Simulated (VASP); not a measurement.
Here is a VASP 6.6.1 calculation.

INCAR

```
SYSTEM = Al8P9
ALGO = Normal ; EDIFF = 1E-6
ENCUT = 400 ; GGA = PS
GGA_COMPAT = .False. ; ISIF = 2
ISMEAR = -1 ; LASPH = .True.
LCHARG = .False. ; LREAL = .False.
LWAVE = .False. ; NBANDS = 48
NELECT = 68.0 ; NELM = 120
PREC = Accurate ; SIGMA = 0.05
```

Contents of KPOINTS:

```
k-points
0
Gamma
  2 2 2
  0 0 0
```

File POSCAR:

```
Al8P9
1.0
    7.7233360000      0.0000000000      0.0000000000
    0.0000000000      6.6886060000      0.0000000000
    0.0000000000      0.0000000000      6.3379900000
Al P
8 9
Direct
    0.9952710000      0.3533650000      0.9841620000
    0.4886270000      0.3416690000      0.9923760000
    0.2481180000      0.8310670000      0.9893210000
    0.7540060000      0.8577070000      0.9900150000
    0.2469360000      0.1755530000      0.4917820000
    0.0117400000      0.6770420000      0.4929350000
    0.7549240000      0.1695890000      0.4923410000
    0.4933940000      0.6676090000      0.5064200000
    0.9933700000      0.3172040000      0.3775780000
    0.5115110000      0.3243150000      0.3711510000
    0.2479660000      0.8532810000      0.3794430000
    0.7479480000      0.8341250000      0.3863640000
    0.2516670000      0.1550870000      0.8673580000
    0.9959570000      0.6918320000      0.8886680000
    0.7530850000      0.1658830000      0.8731520000
    0.4948700000      0.6788870000      0.8770500000
    0.8116920000      0.4577810000      0.1793330000
```

Potentials or basis: VASP PAW PBE potentials, release 64 (Al, P).

The run is started by

```bash
$ cat potpaw_PBE.64/Al/POTCAR potpaw_PBE.64/P/POTCAR > POTCAR
$ mpirun -np 1 vasp_std > vasp.out
```

(1) Predict the largest force.

## Answers

(1) 6.812 eV/Å.

Caveat: the k points lie up to 0.50 Å⁻¹ apart, too coarse for converged energies and pressures of a metal; the cell carries a net charge on a neutralising background, which shifts energy and pressure; the PAW data sets were made with another functional, which shifts forces and pressure a little.

Cost: the PBEsol single point behind this (17 atoms in its input) took 1.7 min on one MPI rank of Intel Xeon 8481C. The host was shared, so the time is rough.
